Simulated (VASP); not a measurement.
Here is a VASP 6.6.1 calculation.

The input INCAR:

```
SYSTEM = In16P16F
PREC = Accurate
ENCUT = 520
EDIFF = 1E-6
ISMEAR = -1
SIGMA = 0.01
LREAL = Auto
LASPH = .True.
NELM = 120
ALGO = Normal
ISIF = 2
LWAVE = .False.
LCHARG = .False.
GGA = PE
NBANDS = 170
NELECT = 296.0
GGA_COMPAT = .False.
```

Contents of KPOINTS:

```
Automatic mesh
0
Gamma
  1 1 1
  0 0 0
```

Contents of POSCAR:

```
In16P16F
1.0
   -5.9082634700      5.9082634700     -5.9082634700
    5.9082634700      5.9082634700      5.9082634700
    5.9082634700     -5.9082634700     -5.9082634700
In P F
16 16 1
Direct
   -0.0001278497     -0.0002683075      0.0019598879
   -0.0001471474      0.2523096345      0.7493431417
   -0.0001150257      0.5118256802      0.4997176491
   -0.0001401668      0.7500664180      0.2613772814
    0.2381491159     -0.0116497138      0.7379905130
    0.2495307014      0.2523005365      0.4997351343
    0.2524986281      0.5004460318      0.2500889746
    0.2495525633      0.7500826240      0.0019451591
    0.5020989033     -0.0003017391      0.4997248545
    0.4976153475      0.2478161401      0.2470997067
    0.4976254115      0.4974849084     -0.0025152331
    0.5021173260      0.7500664349      0.7493215794
    0.7502399830      0.0026755274      0.2500870729
    0.7473156313      0.2478602967     -0.0024793948
    0.7502145139      0.5004098244      0.7522905162
    0.7616937717      0.7500642439      0.4997182127
   -0.0001067267      0.0065661812      0.7561995168
   -0.0001158136      0.2544071926      0.4997183052
   -0.0000862150      0.4936450189      0.2432683418
   -0.0001130675      0.7500698028      0.0039860785
    0.2563151316      0.0065079559      0.4996962610
    0.2498749870      0.2500757224      0.2497350016
    0.2498597154      0.5000682129     -0.0002944461
    0.2563633644      0.7500848326      0.7561732071
    0.4998800506      0.0000746990      0.2497305550
    0.4955700786      0.2457653209     -0.0046032091
    0.4998761404      0.5000768489      0.7497248845
    0.5042581054      0.7500758359      0.4997023413
    0.7498612793      0.0000674665     -0.0002847601
    0.7498603857      0.2500675855      0.7497306248
    0.7433952683      0.4935646565      0.4996933766
    0.7434115296      0.7500719812      0.2432317333
   -0.0001398756      0.7500690773      0.4997202660
```

Potentials or basis: VASP PAW PBE potentials, release 64 (In_d, P, F).

Command:

```sh
$ cat potpaw_PBE.64/In_d/POTCAR potpaw_PBE.64/P/POTCAR potpaw_PBE.64/F/POTCAR > POTCAR
$ mpirun -np 1 vasp_gam > vasp.out
```

**Question.** Predict the largest force.

**Answer.** 0.008 eV/Å.

Forces in eV/Å, atoms in the order of the input:
```
In  -0.001  0.004  0.003
In   0.002 -0.002 -0.002
In   0.003  0.002 -0.002
In   0.001 -0.002 -0.008
In   0.002 -0.002 -0.004
In  -0.002 -0.001  0.002
In   0.002 -0.002  0.004
In  -0.004  0.002  0.002
In   0.005 -0.001  0.003
In   0.005  0.001  0.000
In   0.008 -0.001  0.002
In   0.002  0.000  0.004
In  -0.003  0.001 -0.001
In   0.000  0.001  0.000
In  -0.006  0.003  0.004
In   0.004 -0.005 -0.003
P    0.000 -0.001 -0.002
P   -0.001  0.001  0.001
P   -0.002 -0.002 -0.001
P    0.000 -0.001  0.000
P    0.000  0.001 -0.002
P   -0.002  0.001  0.002
P   -0.001  0.001  0.001
P    0.000 -0.001 -0.003
P   -0.001  0.001  0.002
P   -0.002  0.000  0.001
P   -0.001  0.001  0.002
P   -0.002  0.001  0.000
P   -0.001  0.001  0.001
P   -0.002  0.001  0.002
P    0.000 -0.001 -0.003
P   -0.001  0.000  0.000
F    0.000 -0.001 -0.005
```

Caveat: the k points lie up to 0.75 Å⁻¹ apart; the cell carries a net charge on a neutralising background, which shifts energy and pressure.

Run time: the PBE single point behind this (33 atoms in its input) took 5 min of wall time on one MPI rank of Intel Xeon Platinum 8375C (Ice Lake). The host was shared with other jobs.
